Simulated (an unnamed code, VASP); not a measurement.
## Two plane-wave programs on TaSi2

INCAR

```
SYSTEM = TaSi2
PREC = Accurate
ENCUT = 520
EDIFF = 1E-7
ISMEAR = 0
SIGMA = 0.15
LREAL = .FALSE.
LASPH = .TRUE.
NELM = 60
ALGO = Normal
ISIF = 2
LWAVE = .FALSE.
LCHARG = .FALSE.
GGA = PS
NBANDS = 38
```

KPOINTS

```
Automatic mesh
0
G
  9 9 6
  0 0 0
```

POSCAR

```
TaSi2
1.0
    4.7613605622      0.0000000000      0.0000000000
   -2.3806802811      4.1234592035      0.0000000000
    0.0000000000      0.0000000000      6.5581204410
Ta Si
3 6
Direct
    0.3651645907      0.0000000000     -0.0978939020
    0.5000000000      0.5000000000      0.6666666667
    0.0000000000      0.5000000000      0.3333333333
    0.1592624125      0.3185248251      0.0000000000
    0.8407375875      0.1592624125      0.6666666667
    0.6814751749      0.8407375875      0.3333333333
    0.8407375875      0.6814751749      0.0000000000
    0.1592624125      0.8407375875      0.6666666667
    0.3185248251      0.1592624125      0.3333333333
```

Input for the unnamed code:

```yaml
crystal:
  lattice:
    - [4.7613605622, 0.0, 0.0]
    - [-2.3806802811, 4.1234592035, 0.0]
    - [0.0, 0.0, 6.558120441]
  atoms:
    - { symbol: Ta, position: [0.3651645907, 0.0, -0.097893902] }
    - { symbol: Ta, position: [0.5, 0.5, 0.6666666667] }
    - { symbol: Ta, position: [0.0, 0.5, 0.3333333333] }
    - { symbol: Si, position: [0.1592624125, 0.3185248251, 0.0] }
    - { symbol: Si, position: [0.8407375875, 0.1592624125, 0.6666666667] }
    - { symbol: Si, position: [0.6814751749, 0.8407375875, 0.3333333333] }
    - { symbol: Si, position: [0.8407375875, 0.6814751749, 0.0] }
    - { symbol: Si, position: [0.1592624125, 0.8407375875, 0.6666666667] }
    - { symbol: Si, position: [0.3185248251, 0.1592624125, 0.3333333333] }
basis:
  ecutwfc: 420
kpoints:
  mp_grid: { grid: [9, 9, 6] }
hamiltonian:
  xc: pbesol
  pseudopotentials: { kind: paw, paw: { folder: soft_1 } }
scf:
  occupations: { method: gaussian, width: 0.15 }
output:
  forces: true
  stress: true
  eigenvalues: true
```

Alike in both runs: task single point; functional PBEsol; k mesh 9 × 9 × 6; occupations gaussian, width 0.15 eV; no spin polarisation.

|  | VASP | unnamed code |
| --- | --- | --- |
| version | VASP 6.6.1 | unnamed code |
| potentials or method | VASP PAW PBE potentials, release 64 (Ta_pv, Si) | scalar-relativistic, plane waves, PAW |
| plane-wave cutoff (eV) | 520 | 420 |
| valence electrons in the cell | 57 | 63 |

|  | VASP | unnamed code | unnamed code less VASP |
| --- | --- | --- | --- |
| gap on the k mesh at the Fermi level (eV) | none | none | - |
| rms of the force components (eV/Å) | 8.070 | 8.059 | -0.0111 |

VASP's potentials were made for PBE, not for PBEsol, and the unnamed code warns of the same on its side. Atom by atom the forces differ by 0.016 eV/Å (rms over components). A gap of «none» marks a metal or a gap that the smearing closes. With one functional, cell and mesh, what is left measures potentials, basis and numerics. VASP's potentials hold 57 valence electrons a cell and the unnamed code's 63, so a difference there can come from the potentials and not from the codes.

Neither program's run includes spin-orbit coupling.

Cost of the runs:

|  | unnamed code | VASP |
| --- | --- | --- |
| wall time | 32 s | not given |
| run on | 4 threads | 1 core |
| processor | Arm Neoverse V2 | Intel Xeon Platinum 8488C (Sapphire Rapids) |
| launch command | `dft run input.yaml --threads 4 --pin off --max-ram 8192MiB --backend cpu --events-out ev --progress --plain --runs-dir out` | `mpirun -np 1 vasp_std > vasp.out` |

Each run was timed once on a shared host, so it is rough. A time includes anything else that the run computed. The unnamed code was a development build. These times show the scale of the cost.
